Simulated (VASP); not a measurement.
# Cr (I4/mmm) in VASP: a series of runs, part 2 of 2

VASP 6.6.1. The steps go on from the part before.

### Step 5. Single point, PBEsol (strain +0.0175 x Voigt [1, 1, 0, 0, 0, 0])

The input, INCAR:

```
PREC = Accurate
ENCUT = 520
EDIFF = 1E-6
ISMEAR = 0
SIGMA = 0.15
LREAL = False
LASPH = True
NELM = 100
ALGO = Fast
ISIF = 2
LWAVE = False
LCHARG = True
GGA = PS
LELF = True
LVHAR = True
NBANDS = 12
```

The input, KPOINTS:

```
Automatic mesh
0
Gamma
  22 22 22
```

The input, POSCAR:

```
Cr
1.0
    0.0000000000      1.8722000000      1.8400000000
    1.8722000000      0.0000000000      1.8400000000
    1.8722000000      1.8722000000      0.0000000000
Cr
1
Direct
    0.0000000000      0.0000000000      0.0000000000
```

Potentials or basis: VASP PAW PBE potentials, release 64 (Cr_pv).

Launch:

```console
$ cat potpaw_PBE.64/Cr_pv/POTCAR > POTCAR
$ mpirun -np 1 vasp_std > vasp.out
```

OUTCAR:

```text
PREC = Accurate
   ENCUT = 520
   EDIFF = 1E-6
   ISMEAR = 0
   LREAL = False
   LASPH = True
   NELM = 100
   ISIF = 2
   GGA = PS

 ion  position               nearest neighbor table
   1  0.000  0.000  0.000-

  LATTYP: Found a body centered tetragonal cell.
 ALAT       =     2.6476906315
 C/A-ratio  =     1.3898904790

  Lattice vectors:

 A1 = (   0.0000000000,  -1.8722000000,  -1.8400000000)
 A2 = (   0.0000000000,   1.8722000000,  -1.8400000000)
 A3 = (   1.8722000000,   0.0000000000,   1.8400000000)

Analysis of symmetry for initial positions (statically):
=====================================================================
 Subroutine PRICEL returns:
 Original cell was already a primitive cell.

 Routine SETGRP: Setting up the symmetry group for a
 body centered tetragonal supercell.

 Subroutine GETGRP returns: Found 16 space group operations
 (whereof 16 operations were pure point group operations)
 out of a pool of 16 trial point group operations.

The static configuration has the point symmetry D_4h.

Analysis of symmetry for dynamics (positions and initial velocities):
=====================================================================
 Subroutine PRICEL returns:
 Original cell was already a primitive cell.

 Routine SETGRP: Setting up the symmetry group for a
 body centered tetragonal supercell.

 Subroutine GETGRP returns: Found 16 space group operations
 (whereof 16 operations were pure point group operations)
 out of a pool of 16 trial point group operations.

The dynamic configuration has the point symmetry D_4h.

 Subroutine INISYM returns: Found 16 space group operations
 (whereof 16 operations are pure point group operations),
 and found     1 'primitive' translations

----------------------------------------------------------------------------------------

                                     Primitive cell

  volume of cell :      12.8989

  direct lattice vectors                    reciprocal lattice vectors
     0.000000000  1.872200000  1.840000000    -0.267065484  0.267065484  0.271739130
     1.872200000  0.000000000  1.840000000     0.267065484 -0.267065484  0.271739130
     1.872200000  1.872200000  0.000000000     0.267065484  0.267065484 -0.271739130

  length of vectors
     2.625020541  2.625020541  2.647690631     0.465284968  0.465284968  0.465284968

  position of ions in fractional coordinates (direct lattice)
     0.000000000  0.000000000  0.000000000

  ion indices of the primitive-cell ions
   primitive index   ion index
                 1           1

----------------------------------------------------------------------------------------

 KPOINTS: Automatic mesh

Automatic generation of k-mesh.
 Grid dimensions read from file:
 generate k-points for:   22   22   22

 Generating k-lattice:

  Cartesian coordinates                     Fractional coordinates (reciprocal lattice)
    -0.012139340  0.012139340  0.012351779     0.045454545  0.000000000  0.000000000
     0.012139340 -0.012139340  0.012351779     0.000000000  0.045454545  0.000000000
     0.012139340  0.012139340 -0.012351779     0.000000000  0.000000000  0.045454545

  Length of vectors
     0.021149317  0.021149317  0.021149317

  Shift w.r.t. Gamma in fractional coordinates (k-lattice)
     0.000000000  0.000000000  0.000000000

 Subroutine IBZKPT returns following result:
 ===========================================

 Found    834 irreducible k-points:

 Following reciprocal coordinates:
            Coordinates               Weight
  0.000000  0.000000  0.000000      1.000000
  0.045455 -0.000000  0.000000      8.000000
  0.090909 -0.000000  0.000000      8.000000
  0.136364 -0.000000  0.000000      8.000000
  0.181818  0.000000  0.000000      8.000000
  0.227273 -0.000000  0.000000      8.000000
[... 16 lines left out ...]
  0.500000  0.045455  0.000000      8.000000
 -0.454545  0.045455  0.000000      8.000000
 [... further k-points ...]
   k-points           NKPTS =    834   k-points in BZ     NKDIM =    834   number of bands    NBANDS=     12
   number of dos      NEDOS =    301   number of ions     NIONS =      1
   total plane-waves  NPLWV =   8000
   dimension x,y,z NGX =    20 NGY =   20 NGZ =   20
   dimension x,y,z NGXF=    40 NGYF=   40 NGZF=   40
   ions per type =               1
   NGX,Y,Z   is equivalent  to a cutoff of  12.67, 12.67, 12.56 a.u.
   NGXF,Y,Z  is equivalent  to a cutoff of  25.33, 25.33, 25.12 a.u.
 SYSTEM =  unknown system
   PREC   = accura    normal or accurate (medium, high low for compatibility)
   ISTART =      0    job   : 0-new  1-cont  2-samecut
   ICHARG =      2    charge: 1-file 2-atom 10-const
   ISPIN  =      1    spin polarized calculation?
   LNONCOLLINEAR =      F non collinear calculations
   LSORBIT =      F    spin-orbit coupling
   LASPH  =      T    aspherical Exc in radial PAW
   ENCUT  =  520.0 eV  38.22 Ry    6.18 a.u.   4.88  4.88  4.92*2*pi/ulx,y,z
   NELM   =    100;   NELMIN=  2; NELMDL= -5     # of ELM steps
   EDIFF  = 0.1E-05   stopping-criterion for ELM
   LREAL  =      F    real-space projection
[... 7 lines left out ...]
   TEBEG  =    0.0;   TEEND  =   0.0 temperature during run
   PSTRESS=    0.0 pullay stress
   NELECT =      12.0000    total number of electrons
   NUPDOWN=      -1.0000    fix difference up-down
   EMIN   =  10.00;   EMAX   =-10.00  energy-range for DOS
   EFERMI =   0.00;   METHOD = LEGACY
   ISMEAR =     0;   SIGMA  =   0.15  broadening in eV -4-tet -1-fermi 0-gaus
   EFERMI_NEDOS =   21; number of points for ismear=-14 and -15
   IALGO  =     68    algorithm
   IMIX   =      4    mixing-type and parameters
     AMIX     =   0.40;   BMIX     =  1.00
     AMIX_MAG =   1.60;   BMIX_MAG =  1.00
  volume/ion in A,a.u.               =      12.90        87.05
  Fermi-wavevector in a.u.,A,eV,Ry     =   1.598151  3.020067 34.750458  2.554087
  Thomas-Fermi vector in A             =   2.695646
   LORBIT       =      0    0 simple, 1 ext, 2 COOP (PROOUT), +10 PAW based schemes
   GGA     = PS    functional components
   LHFCALC =     F    Hartree Fock is set to
   AEXX    =    0.0000 exact exchange contribution
   IVDW    =     0    specifies the selected vdW correction
   LEPSILON=     F    determine dielectric tensor
   LRPA    =     F    only Hartree local field effects (RPA)
 non-spin polarized calculation
 RMM-DIIS sequential band-by-band and
 Gauss-broadening in eV      SIGMA  =   0.15
  energy-cutoff  :      520.00
  volume of cell :       12.90
 maximum number of plane-waves:       360
   NGX =  9   NGY =  9   NGZ =  9

 number of electron      11.9999993 magnetization

 Free energy of the ion-electron system (eV)
  ---------------------------------------------------
  ext. energy  EPLUGINS =         0.00000000
  ---------------------------------------------------
  free energy    TOTEN  =        -9.72291310 eV

  energy without entropy =       -9.69945207  energy(sigma->0) =       -9.71118258

 E-fermi :   9.1009     XC(G=0): -13.1863

 val. band max:        9.0968751319   @ k =   0.2273   0.0909   0.0000
 cond. band min:       9.1012578878   @ k =   0.2273   0.0000   0.0455
 fundamental gap:      0.0043827559
 Fermi energy:         9.1009254763

 k-point     1 :       0.0000    0.0000    0.0000
  band No.  band energies     occupation
      1     -33.2651      2.00000
      2     -33.2651      2.00000
      3     -33.2578      2.00000
      4       1.8655      2.00000
      5       8.6876      1.99990
      6       8.6876      1.99990
      7       8.8206      1.99179
      8      10.1901      0.00000
      9      10.3427      0.00000
     10      16.5135      0.00000
     11      28.3852      0.00000
     12      33.2909      0.00000

 k-point     2 :       0.0455   -0.0000    0.0000
  band No.  band energies     occupation
      1     -33.2769      2.00000
      2     -33.2670      2.00000
      3     -33.2611      2.00000
      4       1.9440      2.00000
      5       8.6683      1.99995
      6       8.7130      1.99974
      7       8.8294      1.98952
      8      10.1774      0.00000
      9      10.3275      0.00000
     10      16.5135      0.00000
     11      28.3969      0.00000
     12      32.6215      0.00000
[... 316 lines left out ...]
 k-point    24 :      -0.4545    0.0455    0.0000
  band No.  band energies     occupation
      1     -33.9023      2.00000
      2     -33.3584      2.00000
      3     -33.3482      2.00000
      4       5.5475      2.00000
      5       8.5852      2.00000
      6       8.6186      1.99999
      7       9.5147      0.00010
      8      11.3250      0.00000
      9      11.5813      0.00000
     10      16.5068      0.00000
     11      17.6968      0.00000
     12      27.3366      0.00000

 [... further k-points ...]
[... 5 lines left out ...]
  --------------------------------------------------------------------------------------
  -------------------------------------------------------------------------------------
  Total       -1.8208315     -1.8208315     -2.2003142      0.0000000      0.0000000      0.0000000
  in kB     -226.1663750   -226.1663750   -273.3021144      0.0000000      0.0000000      0.0000000
  external PRESSURE =    -241.8782882 kB  Pullay stress =       0.0000000 kB

 VOLUME and BASIS-vectors are now :
 -----------------------------------------------------------------------------
  energy-cutoff  :      520.00
  volume of cell :       12.90
      direct lattice vectors                 reciprocal lattice vectors
     0.000000000  1.872200000  1.840000000    -0.267065484  0.267065484  0.271739130
     1.872200000  0.000000000  1.840000000     0.267065484 -0.267065484  0.271739130
     1.872200000  1.872200000  0.000000000     0.267065484  0.267065484 -0.271739130

 POSITION                                       TOTAL-FORCE (eV/Angst)
 -----------------------------------------------------------------------------------
      0.00000      0.00000      0.00000         0.000000      0.000000      0.000000
 -----------------------------------------------------------------------------------
    total drift:                               -0.000000     -0.000000     -0.000000

  FREE ENERGIE OF THE ION-ELECTRON SYSTEM (eV)
  ---------------------------------------------------
  free  energy   TOTEN  =        -9.7229130957 eV

  energy  without entropy=       -9.6994520667  energy(sigma->0) =       -9.71118258
```

stdout:

```text
POSCAR found type information on POSCAR Cr
 POSCAR found :  1 types and       1 ions
 scaLAPACK will be used
 -----------------------------------------------------------------------------
|                                                                             |
|                                                                             |
|     You enforced a specific xc type in the INCAR file but a different       |
|     I HOPE YOU KNOW WHAT YOU ARE DOING!                                     |
|                                                                             |
 -----------------------------------------------------------------------------

 LDA part: xc-table for (Slater+PW92), standard interpolation
 POSCAR, INCAR and KPOINTS ok, starting setup
 FFT: planning ... GRIDC
 FFT: planning ... GRID_SOFT
 FFT: planning ... GRID
 WAVECAR not read
 entering main loop
```

Wall time 71 s (1 thread of AMD EPYC 9R45 (Zen 5), shared host); peak memory 0.2 GiB.

Results:

```yaml
Free_energy: -9.7229 eV
Pressure: -24.2 GPa
Band_gap_on_the_k_mesh: zero (bands 6 and 7 overlap by 2.55 eV)
```

Stress tensor (GPa, compression positive):
```
-22.62   0.00   0.00
  0.00 -22.62   0.00
  0.00   0.00 -27.33
```

Caveat: the cell differs from its parent crystal (strain +0.0175 x Voigt [1, 1, 0, 0, 0, 0]); the cell stands under tension; the PAW data sets were made with another functional, which shifts forces and pressure a little; the run has no spin polarisation.

### Step 6. Single point, PBEsol (strain +0.0200 x Voigt [1, 1, 0, 0, 0, 0])

The input, INCAR:

```
PREC = Accurate ; ENCUT = 520
EDIFF = 1E-6 ; ISMEAR = 0
SIGMA = 0.15 ; LREAL = F
LASPH = T ; NELM = 100
ALGO = Normal ; ISIF = 2
LWAVE = F ; LCHARG = F
GGA = PS ; NBANDS = 12
```

KPOINTS is that of step 5.

The input, POSCAR:

```
Cr
1.0
    0.0000000000      1.8768000000      1.8400000000
    1.8768000000      0.0000000000      1.8400000000
    1.8768000000      1.8768000000      0.0000000000
Cr
1
Direct
    0.0000000000      0.0000000000      0.0000000000
```

Potentials or basis: VASP PAW PBE potentials, release 64 (Cr_pv).

Launch:

```console
$ cat potpaw_PBE.64/Cr_pv/POTCAR > POTCAR
$ mpirun -np 1 vasp_std > vasp.out
```

It took 61 s on 1 thread of AMD EPYC 9R45 (Zen 5), shared host; peak memory 0.2 GiB.

The run converged. Its results:

* Free energy: -9.7138 eV
* Pressure: -25.0 GPa
* Band gap on the k mesh: zero (bands 6 and 7 overlap by 2.52 eV)

Stress tensor (GPa, compression positive):
```
-23.26   0.00   0.00
  0.00 -23.26   0.00
  0.00   0.00 -28.58
```

Levels at points of the mesh, in eV from the Fermi level:
```tsv
k point	band 3	band 4	band 5	band 6	band 7	band 8	band 9	band 10
(0.00, 0.00, 0.00)	-42.37	-7.22	-0.42	-0.42	-0.27	1.07	1.24	7.41
(0.50, 0.00, 0.00)	-42.45	-3.58	-0.57	-0.40	0.66	2.20	2.27	7.40
(0.50, 0.50, 0.00)	-42.62	-3.68	-2.92	2.19	2.53	2.53	3.60	7.40
(0.50, 0.00, 0.50)	-42.58	-3.68	-2.88	2.19	2.46	2.58	3.16	7.40
```

Caveat: the cell differs from its parent crystal (strain +0.0200 x Voigt [1, 1, 0, 0, 0, 0]); the stress differs along the axes, from -29 to -23 GPa; the PAW data sets were made with another functional, which shifts forces and pressure a little; the run has no spin polarisation. Spin polarisation is off, so any magnetic state and its effect on volume and gap are missing.

### Step 7. Overview

```tsv
cell	gap on the mesh (eV)	pressure (GPa)
a = 2.609, b = 2.609, c = 2.615 Å, angles 59.9, 59.9, 60.2°, 1 atom	none	-20.3
a = 2.615, b = 2.615, c = 2.628 Å, angles 59.8, 59.8, 60.3°, 1 atom	none	-22.0
a = 2.622, b = 2.622, c = 2.641 Å, angles 59.8, 59.8, 60.5°, 1 atom	none	-23.4
a = 2.625, b = 2.625, c = 2.648 Å, angles 59.7, 59.7, 60.6°, 1 atom	none	-24.2
a = 2.628, b = 2.628, c = 2.654 Å, angles 59.7, 59.7, 60.7°, 1 atom	none	-25.0
```

Alike in all rows: task single point; level PBEsol; potentials or basis VASP PAW PBE potentials, release 64 (Cr_pv); no spin polarisation; k mesh 22 × 22 × 22; cutoff (eV) 520; smearing gaussian 0.15 eV.

Caveats: the PAW data sets were made with another functional, which shifts forces and pressure a little; the run has no spin polarisation; the cell stands under tension (at least some runs); the stress differs along the axes, from -29 to -23 GPa (at least some runs).

Total energies depend on the potentials used, so only differences within one code and one set of settings carry meaning.
